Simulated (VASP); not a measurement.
# Hf4Si (I4/mmm) in VASP: notebook, part 2 of 2

VASP 6.6.1. Earlier steps stand in the parts before.

### Step 4. Single point, PBE

This run uses another cell than the first one, of 22.94 Å³/atom.

The input, INCAR:

```
SYSTEM = Hf4Si
ALGO = Normal ; EDIFF = 1E-6
ENCUT = 500 ; GGA = PE
GGA_COMPAT = .False. ; ISIF = 2
ISMEAR = 0 ; LASPH = .True.
LCHARG = .False. ; LREAL = .False.
LWAVE = .False. ; NBANDS = 30
NELM = 120 ; PREC = Accurate
SIGMA = 0.2
```

The input, KPOINTS:

```
k-points
0
Gamma
  5 5 5
  0 0 0
```

The input, POSCAR:

```
Hf4Si
1.0
   -2.1411323341      2.1411323341      6.2544477615
    2.1411323341     -2.1411323341      6.2544477615
    2.1411323341      2.1411323341     -6.2544477615
Hf Si
4 1
Direct
    0.1287222524      0.6287222524      0.5000000000
    0.6287222524      0.1287222524      0.5000000000
    0.8712777476      0.3712777476      0.5000000000
    0.3712777476      0.8712777476      0.5000000000
    0.5000000000      0.5000000000      0.0000000000
```

Potentials or basis: VASP PAW PBE potentials, release 64 (Hf_pv, Si).

The run is started by

```sh
$ cat potpaw_PBE.64/Hf_pv/POTCAR potpaw_PBE.64/Si/POTCAR > POTCAR
$ mpirun -np 1 vasp_std > vasp.out
```

OUTCAR:

```text
SYSTEM = Hf4Si
   EDIFF = 1E-6
   ENCUT = 500
   GGA = PE
   ISIF = 2
   ISMEAR = 0
   LASPH = .True.
   LREAL = .False.
   NELM = 120
   PREC = Accurate

 ion  position               nearest neighbor table
   1  0.129  0.629  0.500-   5 2.68   5 2.68   2 3.03   2 3.03   2 3.03   2 3.03   4 3.03   3 3.22

   2  0.629  0.129  0.500-   5 2.68   5 2.68   1 3.03   1 3.03   1 3.03   1 3.03   3 3.03   4 3.22

   3  0.871  0.371  0.500-   5 2.68   5 2.68   4 3.03   4 3.03   4 3.03   4 3.03   2 3.03   1 3.22

   4  0.371  0.871  0.500-   5 2.68   5 2.68   3 3.03   3 3.03   3 3.03   3 3.03   1 3.03   2 3.22

   5  0.500  0.500  0.000-   1 2.68   2 2.68   3 2.68   4 2.68   1 2.68   2 2.68   4 2.68   3 2.68

  LATTYP: Found a body centered tetragonal cell.
 ALAT       =     4.2822646682
 C/A-ratio  =     2.9210935083

  Lattice vectors:

 A1 = (  -2.1411323341,   2.1411323341,   6.2544477615)
 A2 = (   2.1411323341,  -2.1411323341,   6.2544477615)
 A3 = (   2.1411323341,   2.1411323341,  -6.2544477615)

Analysis of symmetry for initial positions (statically):
=====================================================================
 Subroutine PRICEL returns:
 Original cell was already a primitive cell.

 Routine SETGRP: Setting up the symmetry group for a
 body centered tetragonal supercell.

 Subroutine GETGRP returns: Found 16 space group operations
 (whereof 16 operations were pure point group operations)
 out of a pool of 16 trial point group operations.

The static configuration has the point symmetry D_4h.

Analysis of symmetry for dynamics (positions and initial velocities):
=====================================================================
 Subroutine PRICEL returns:
 Original cell was already a primitive cell.

 Routine SETGRP: Setting up the symmetry group for a
 body centered tetragonal supercell.

 Subroutine GETGRP returns: Found 16 space group operations
 (whereof 16 operations were pure point group operations)
 out of a pool of 16 trial point group operations.

The dynamic configuration has the point symmetry D_4h.

 Subroutine INISYM returns: Found 16 space group operations
 (whereof 16 operations are pure point group operations),
 and found     1 'primitive' translations

----------------------------------------------------------------------------------------

                                     Primitive cell

  volume of cell :     114.6928

  direct lattice vectors                    reciprocal lattice vectors
    -2.141132334  2.141132334  6.254447761     0.000000000  0.233521297  0.079943109
     2.141132334 -2.141132334  6.254447761     0.233521297  0.000000000  0.079943109
     2.141132334  2.141132334 -6.254447761     0.233521297  0.233521297  0.000000000

  length of vectors
     6.948885677  6.948885677  6.948885677     0.246826046  0.246826046  0.330248986

  position of ions in fractional coordinates (direct lattice)
     0.128722252  0.628722252  0.500000000
     0.628722252  0.128722252  0.500000000
     0.871277748  0.371277748  0.500000000
     0.371277748  0.871277748  0.500000000
     0.500000000  0.500000000  0.000000000

  ion indices of the primitive-cell ions
   primitive index   ion index
                 1           1
                 2           2
[... 27 lines left out ...]

 Found     18 irreducible k-points:

 Following reciprocal coordinates:
            Coordinates               Weight
  0.000000  0.000000  0.000000      1.000000
  0.200000 -0.000000  0.000000      8.000000
  0.400000 -0.000000  0.000000      8.000000
  0.200000  0.200000  0.000000      8.000000
  0.400000  0.200000  0.000000     16.000000
 -0.400000  0.200000 -0.000000     16.000000
[... 10 lines left out ...]
 -0.400000  0.400000  0.400000      4.000000
 -0.400000 -0.400000  0.400000      2.000000
   k-points           NKPTS =     18   k-points in BZ     NKDIM =     18   number of bands    NBANDS=     30
   number of dos      NEDOS =    301   number of ions     NIONS =      5
   total plane-waves  NPLWV = 157464
   dimension x,y,z NGX =    54 NGY =   54 NGZ =   54
   dimension x,y,z NGXF=   108 NGYF=  108 NGZF=  108
   ions per type =               4   1
   NGX,Y,Z   is equivalent  to a cutoff of  12.92, 12.92, 12.92 a.u.
   NGXF,Y,Z  is equivalent  to a cutoff of  25.84, 25.84, 25.84 a.u.
 SYSTEM =  Hf4Si
   PREC   = accura    normal or accurate (medium, high low for compatibility)
   ISTART =      0    job   : 0-new  1-cont  2-samecut
   ICHARG =      2    charge: 1-file 2-atom 10-const
   ISPIN  =      1    spin polarized calculation?
   LNONCOLLINEAR =      F non collinear calculations
   LSORBIT =      F    spin-orbit coupling
   LASPH  =      T    aspherical Exc in radial PAW
   ENCUT  =  500.0 eV  36.75 Ry    6.06 a.u.  12.67 12.67 12.67*2*pi/ulx,y,z
   NELM   =    120;   NELMIN=  2; NELMDL= -5     # of ELM steps
   EDIFF  = 0.1E-05   stopping-criterion for ELM
   LREAL  =      F    real-space projection
   EDIFFG = 0.1E-04   stopping-criterion for IOM
   NSW    =      0    number of steps for IOM
   IBRION =     -1    ionic relax: 0-MD 1-quasi-New 2-CG
   NFREE  =      0    steps in history (QN), initial steepest desc. (CG)
   ISIF   =      2    stress and relaxation
   ISYM   =      2    0-nonsym 1-usesym 2-fastsym
   POTIM  = 0.5000    time-step for ionic-motion
   TEBEG  =    0.0;   TEEND  =   0.0 temperature during run
   PSTRESS=    0.0 pullay stress
   NELECT =      44.0000    total number of electrons
   NUPDOWN=      -1.0000    fix difference up-down
   EMIN   =  10.00;   EMAX   =-10.00  energy-range for DOS
   EFERMI =   0.00;   METHOD = LEGACY
   ISMEAR =     0;   SIGMA  =   0.20  broadening in eV -4-tet -1-fermi 0-gaus
   EFERMI_NEDOS =   21; number of points for ismear=-14 and -15
   IALGO  =     38    algorithm
   IMIX   =      4    mixing-type and parameters
     AMIX     =   0.40;   BMIX     =  1.00
     AMIX_MAG =   1.60;   BMIX_MAG =  1.00
  volume/ion in A,a.u.               =      22.94       154.80
  Fermi-wavevector in a.u.,A,eV,Ry     =   1.189544  2.247912 19.252437  1.415014
  Thomas-Fermi vector in A             =   2.325649
   LORBIT       =      0    0 simple, 1 ext, 2 COOP (PROOUT), +10 PAW based schemes
   GGA     = PE    functional components
   LHFCALC =     F    Hartree Fock is set to
   AEXX    =    0.0000 exact exchange contribution
   IVDW    =     0    specifies the selected vdW correction
   LEPSILON=     F    determine dielectric tensor
   LRPA    =     F    only Hartree local field effects (RPA)
 non-spin polarized calculation
 Gauss-broadening in eV      SIGMA  =   0.20
  energy-cutoff  :      500.00
  volume of cell :      114.69
 maximum number of plane-waves:      2928
 NGX is ok and might be reduce to    54

 number of electron      44.0000002 magnetization

 Free energy of the ion-electron system (eV)
  ---------------------------------------------------
  ext. energy  EPLUGINS =         0.00000000
  ---------------------------------------------------
  free energy    TOTEN  =       -43.66470814 eV

  energy without entropy =      -43.56264862  energy(sigma->0) =      -43.61367838

 E-fermi :   4.3794     XC(G=0): -10.6922

 val. band max:        4.3649242324   @ k =  -0.2000   0.2000   0.2000
 cond. band min:       4.4024253556   @ k =  -0.2000   0.4000   0.2000
 fundamental gap:      0.0375011233
 Fermi energy:         4.3793810329

 k-point     1 :       0.0000    0.0000    0.0000
  band No.  band energies     occupation
      1     -26.3805      2.00000
      2     -26.3201      2.00000
      3     -26.3201      2.00000
      4     -26.3077      2.00000
      5     -26.3077      2.00000
      6     -26.0381      2.00000
[... 583 lines left out ...]
     29       7.9153      0.00000
     30       8.2748      0.00000

------------------------ aborting loop because EDIFF is reached ----------------------------------------

  FORCE on cell =-STRESS in cart. coord.  units (eV):
  Direction    XX          YY          ZZ          XY          YZ          ZX
  --------------------------------------------------------------------------------------
  -------------------------------------------------------------------------------------
  Total       -0.1287469     -0.1287469      0.3769048      0.0000000     -0.0000000      0.0000000
  in kB       -1.7985035     -1.7985035      5.2650955      0.0000000     -0.0000000      0.0000000
  external PRESSURE =       0.5560295 kB  Pullay stress =       0.0000000 kB

 VOLUME and BASIS-vectors are now :
 -----------------------------------------------------------------------------
  energy-cutoff  :      500.00
  volume of cell :      114.69
      direct lattice vectors                 reciprocal lattice vectors
    -2.141132334  2.141132334  6.254447761     0.000000000  0.233521297  0.079943109
     2.141132334 -2.141132334  6.254447761     0.233521297  0.000000000  0.079943109
     2.141132334  2.141132334 -6.254447761     0.233521297  0.233521297  0.000000000

 POSITION                                       TOTAL-FORCE (eV/Angst)
 -----------------------------------------------------------------------------------
      2.14113      0.00000      1.61017         0.000000     -0.000000      0.015090
      0.00000      2.14113      1.61017        -0.000000      0.000000      0.015090
      0.00000      2.14113      4.64427        -0.000000      0.000000     -0.015090
      2.14113      0.00000      4.64427         0.000000     -0.000000     -0.015090
      0.00000      0.00000      6.25445         0.000000      0.000000     -0.000000
 -----------------------------------------------------------------------------------
    total drift:                                0.000000     -0.000000     -0.000000

  FREE ENERGIE OF THE ION-ELECTRON SYSTEM (eV)
  ---------------------------------------------------
  free  energy   TOTEN  =       -43.6647081433 eV

  energy  without entropy=      -43.5626486204  energy(sigma->0) =      -43.61367838
```

OSZICAR:

```text
N       E                     dE             d eps       ncg     rms          rms(c)
DAV:   1     0.166468549138E+03    0.16647E+03   -0.23493E+04  1112   0.133E+03
DAV:   2    -0.349899214843E+02   -0.20146E+03   -0.19334E+03  1240   0.318E+02
DAV:   3    -0.460740583193E+02   -0.11084E+02   -0.10617E+02  1436   0.465E+01
DAV:   4    -0.463489811484E+02   -0.27492E+00   -0.27244E+00  1400   0.762E+00
DAV:   5    -0.463544771974E+02   -0.54960E-02   -0.54889E-02  1414   0.968E-01    0.736E+01
DAV:   6    -0.438636715560E+02    0.24908E+01   -0.81969E+00  1152   0.103E+01    0.446E+01
DAV:   7    -0.437282996704E+02    0.13537E+00   -0.33048E+00  1280   0.761E+00    0.901E+00
DAV:   8    -0.436853116853E+02    0.42988E-01   -0.23544E-01  1300   0.203E+00    0.202E+00
DAV:   9    -0.436648940696E+02    0.20418E-01   -0.11087E-01  1254   0.136E+00    0.415E-01
DAV:  10    -0.436646983958E+02    0.19567E-03   -0.62812E-03  1320   0.349E-01    0.132E-01
DAV:  11    -0.436647117041E+02   -0.13308E-04   -0.25146E-04  1412   0.750E-02    0.510E-02
DAV:  12    -0.436647089397E+02    0.27644E-05   -0.12889E-05  1376   0.176E-02    0.180E-02
DAV:  13    -0.436647081433E+02    0.79642E-06   -0.25282E-06  1014   0.877E-03
   1 F= -.43664708E+02 E0= -.43613678E+02  d E =-.102060E+00
```

It took 2.8 min on 1 thread of Intel Xeon 8481C, shared host; peak memory 0.4 GiB.

Results:

```yaml
Free_energy: -43.6647 eV
Pressure: 0.1 GPa
Largest_force: 0.015 eV/Å
Band_gap_on_the_k_mesh: zero (bands 22 and 23 overlap by 0.69 eV)
```

Forces on the atoms (eV/Å):
```
Hf   0.000  0.000  0.015
Hf   0.000  0.000  0.015
Hf   0.000  0.000 -0.015
Hf   0.000  0.000 -0.015
Si   0.000  0.000  0.000
```

Stress tensor (GPa, compression positive):
```
-0.18  0.00  0.00
 0.00 -0.18  0.00
 0.00  0.00  0.53
```

Caveat: spin-orbit coupling is left out, which moves the levels of the heavy elements.

### Step 5. The runs side by side

```tsv
task	cell	k mesh	smearing	second try	gap on the mesh (eV)	pressure (GPa)	largest force (eV/Å)
relaxation of cell and atoms	relaxed from a = 8.723 Å, angles 156.9, 156.9, 32.8°, 5 atoms, atomic positions A	12 × 12 × 12	gaussian 0.1 eV	timeout	none	0.0	0.01
single point	a = 5.443 Å, angles 105.2, 105.2, 118.5°, 5 atoms, atomic positions B	4 × 4 × 4	gaussian 0.2 eV	-	none	-0.4	0.02
single point	a = 6.949 Å, angles 144.1, 144.1, 51.7°, 5 atoms, atomic positions C	5 × 5 × 5	gaussian 0.2 eV	-	none	0.1	0.02
```

Alike in all rows: level PBE; potentials or basis VASP PAW PBE potentials, release 64 (Hf_pv, Si); no spin polarisation; cutoff (eV) 500.

Caveats: some runs use coarse meshes; spin-orbit coupling is left out, which moves the levels of the heavy elements.

Absolute energies hang on the potentials; compare differences alone.

The gap in the log of VASP goes by the Fermi energy; the results here count the filled bands.